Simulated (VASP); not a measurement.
Crystal: Ni.

```
Ni
1.0
     0.00000    1.73306    1.73306
     1.73306    0.00000    1.73306
     1.73306    1.73306    0.00000
Ni
1
Direct
  0.00000 0.00000 0.00000
```

Base run:

```yaml
Program: VASP 6.6.1
Functional: r2SCAN
Potentials_or_basis: VASP PAW PBE potentials, release 64 (Ni)
Cutoff: 520 eV
k_mesh: 12 × 12 × 12
Occupations: fermi-dirac, width 0.1 eV
Spin: no spin polarisation
```

Its results: band gap on the k mesh zero (band 5 reaches 9.81 eV, above the bottom of band 6 at 8.69 eV); pressure 0.5 GPa.

The run is repeated on the same cell with these changes: k mesh from 12 × 12 × 12 to 4 × 4 × 4. What comes out?

Band gap on the k mesh zero (band 5 reaches 9.74 eV, above the bottom of band 6 at 8.66 eV); pressure -2.2 GPa.

Caveats: some runs use coarse meshes; the PAW data sets were made with another functional, which shifts forces and pressure a little; the run has no spin polarisation.

Run times: of two timed runs behind this (r2SCAN single point), the shorter needed 5.5 s of wall time and the longer 14 s, on one MPI rank of Intel Xeon 6975P-C (Granite Rapids). Launch command: `mpirun -np 1 vasp_std > vasp.out`. The hosts were shared, so the times are rough.
